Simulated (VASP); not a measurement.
NaF:

```
Na F
1.0
     3.86806    0.00000    0.00000
    -1.93403    3.34984    0.00000
     0.00000    0.00000    4.55138
Na F
2 2
Direct
  0.33333 0.66667 0.93750
  0.66667 0.33333 0.43750
  0.33333 0.66667 0.43750
  0.66667 0.33333 0.93750
```

Base run:

| Quantity | Value |
| --- | --- |
| Program | VASP 6.6.1 |
| Functional | PBE |
| Potentials or basis | VASP PAW PBE potentials, release 64 (Na_pv, F) |
| Cutoff | 600 eV |
| k mesh | 6 × 6 × 4 |
| Occupations | gaussian, width 0.01 eV |
| Spin | no spin polarisation |

Its results: band gap on the k mesh 5.68 eV; pressure 2.4 GPa.

The run is repeated on the same cell with these changes: functional from PBE to r2SCAN; cutoff from 600 eV to 660 eV. What comes out?

Band gap on the k mesh 6.35 eV; pressure -0.7 GPa.

Caveats: the structure was generated, so it needn't be the stable form of NaF; the PAW data sets were made with another functional, which shifts forces and pressure a little (at least some runs).

Wall times with 4 atoms in the input: PBE single point, 22 s; r2SCAN single point, 73 s. They ran on one MPI rank of Intel Xeon 8259CL. Launch command: `mpirun -np 1 vasp_std > vasp.out`. The times give a sense of scale, and aren't a controlled comparison. The hosts were shared with other jobs, which can slow a run.
